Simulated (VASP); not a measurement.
A run of VASP 6.6.1:

File INCAR:

```
PREC     = Accurate       # precision mode
ENCUT    = 400            # plane-wave cutoff, eV
EDIFF    = 1E-6           # SCF threshold, eV
ISMEAR   = 0              # smearing method
SIGMA    = 0.02           # smearing width, eV
LREAL    = F              # projectors in reciprocal space
LASPH    = T              # aspherical terms in the spheres
NELM     = 120            # most SCF steps
ALGO     = Normal         # electronic algorithm
ISIF     = 2              # what is computed and relaxed
LWAVE    = F              # write WAVECAR
LCHARG   = F              # write CHGCAR
LDIPOL   = T            
IDIPOL   = 3            
DIPOL    = 0.5 0.5 0.500
GGA      = PE             # functional
IVDW     = 12             # dispersion correction
NBANDS   = 19             # bands
GGA_COMPAT= F            
NELMDL   = -8
```

File KPOINTS:

```
regular mesh
0
Gamma
  9 9 1
```

POSCAR

```
ZrS2
1.0
    3.5030000000      0.0000000000      0.0000000000
   -1.7515000000      3.0336869895      0.0000000000
    0.0000000000      0.0000000000     31.8416303012
S Zr
2 1
Direct
    0.6666666667      0.3333333333      0.4506149658
    0.3333333333      0.6666666667      0.5493850342
    0.0000000000      0.0000000000      0.5000000000
```

Potentials or basis: VASP PAW PBE potentials, release 64 (S, Zr_sv).

Command:

```sh
$ cat potpaw_PBE.64/S/POTCAR potpaw_PBE.64/Zr_sv/POTCAR > POTCAR
$ mpirun -np 1 vasp_std > vasp.out
```

Hardware: 1 thread of Intel Xeon 8481C, on a shared host.

Estimate the wall time of this run.

Run time: 110 s on 1 thread of Intel Xeon 8481C, with other jobs on the host, peak memory 0.35 GiB. Counts: scf iterations 26, k points 12.
